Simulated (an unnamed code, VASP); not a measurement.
**One calculation of K, two programs**

```xyz
1
Lattice="-2.6180 2.6180 2.6180 2.6180 -2.6180 2.6180 2.6180 2.6180 -2.6180" Properties=species:S:1:pos:R:3 pbc="T T T"
K     0.0000    0.0000    0.0000
```

Alike in both runs: task single point; functional BLYP; k mesh 6 × 6 × 6; occupations gaussian, width 0.1 eV; no spin polarisation.

```csv
,VASP,unnamed code
version,VASP 6.6.1,unnamed code
potentials or method,"VASP PAW PBE potentials, release 64 (K_sv)","scalar-relativistic, plane waves, PAW"
plane-wave cutoff (eV),500,420
valence electrons in the cell,9,9
```

```csv
,VASP,unnamed code,unnamed code less VASP
gap on the k mesh at the Fermi level (eV),none,none,-
pressure (GPa),0.2,0.2,+0.01
```

VASP's potentials were made for PBE, not for BLYP. A gap of «none» marks a metal or a gap that the smearing closes.

Time and hardware:

|  | VASP | unnamed code |
| --- | --- | --- |
| wall time | not given | 2.1 s |
| run on | 1 core | 1 thread |
| processor | AMD EPYC 7R13 (Zen 3) | not recorded |
| launch command | `mpirun -np 1 vasp_std > vasp.out` | `dft run input.yaml --threads 1 --pin off --max-ram 1331MiB --backend cpu --events-out ev --progress --plain --runs-dir out` |

Each run was timed once on a shared host, so it is rough. A run may also have computed things that aren't shown. The unnamed code was a development build. These times show the scale of the cost.
